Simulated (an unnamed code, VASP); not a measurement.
**One calculation of AlGa3P4, two programs**

```xyz
8
Lattice="3.8956 0.0000 0.0000 0.0000 3.8956 0.0000 0.0000 0.0000 11.0071" Properties=species:S:1:pos:R:3 pbc="T T T"
Al    1.9478    1.9478    5.5036
Ga    0.0000    0.0000    8.2556
Ga    1.9478    1.9478    0.0000
Ga    0.0000    0.0000    2.7515
P     1.9478    0.0000    9.6318
P     0.0000    1.9478    1.3753
P     1.9478    0.0000    4.1338
P     0.0000    1.9478    6.8733
```

Alike in both runs: task single point; functional PBE; k mesh 4 × 4 × 2; occupations gaussian, width 0.1 eV; no spin polarisation.

|  | VASP | unnamed code |
| --- | --- | --- |
| version | VASP 6.6.1 | unnamed code |
| potentials or method | VASP PAW PBE potentials, release 64 (Al, Ga_d, P) | scalar-relativistic, plane waves, PAW |
| plane-wave cutoff (eV) | 520 | 420 |
| valence electrons in the cell | 62 | 62 |

```csv
,VASP,unnamed code,unnamed code less VASP
gap on the k mesh at the Fermi level (eV),1.61,1.61,+0.002
least direct gap on the mesh (eV),1.68,1.68,+0.001
pressure (GPa),0.1,0.1,+0.03
"traceless stress, the component that is largest in VASP (GPa)",-0.54,-0.54,-0.001
rms of the force components (eV/Å),0.005,0.004,-0.0017
```

Atom by atom the forces differ by 0.002 eV/Å (rms over components).

Run times:

- unnamed code: 5.7 s of wall time on 4 threads of an Intel Xeon Platinum 8259CL (Skylake/Cascade Lake), started by `dft run input.yaml --threads 4 --pin off --max-ram 8192MiB --backend cpu --events-out ev --progress --plain --runs-dir out`.

Each run was timed once on a shared host, so it is rough. A run may also have computed things that aren't shown. The unnamed code was a development build.
